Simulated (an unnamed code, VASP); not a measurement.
# Mg in VASP and in the unnamed code

```
Mg
1.0
    -1.82196    1.82196    1.69805
     1.82196   -1.82196    1.69805
     1.82196    1.82196   -1.69805
Mg
1
Direct
  0.00000 0.00000 0.00000
```

Alike in both runs: task single point; functional PBEsol; k mesh 18 × 18 × 18; occupations gaussian, width 0.15 eV; no spin polarisation.

|  | VASP | unnamed code |
| --- | --- | --- |
| version | VASP 6.6.1 | unnamed code |
| potentials or method | VASP PAW PBE potentials, release 64 (Mg) | scalar-relativistic, plane waves, PAW |
| plane-wave cutoff (eV) | 520 | 520 |
| valence electrons in the cell | 2 | 10 |

|  | VASP | unnamed code | unnamed code less VASP |
| --- | --- | --- | --- |
| gap on the k mesh at the Fermi level (eV) | none | none | - |
| pressure (GPa) | -0.1 | -0.1 | +0.05 |
| traceless stress, the component that is largest in VASP (GPa) | 0.18 | 0.18 | -0.003 |

VASP's potentials were made for PBE, not for PBEsol. A gap of «none» marks a metal or a gap that the smearing closes. VASP's potentials hold 2 valence electrons a cell and the unnamed code's 10, so a difference there can come from the potentials and not from the codes.

Cost of the runs:

- unnamed code: 14 s of wall time on 1 thread of an Arm Neoverse N1, started by `dft run input.yaml --threads 1 --pin off --max-ram 2048MiB --backend cpu --events-out ev --progress --plain --runs-dir out`.

Each run was timed once on a host shared with other jobs, which can slow it. A time includes anything else that the run computed. The unnamed code was a development build.
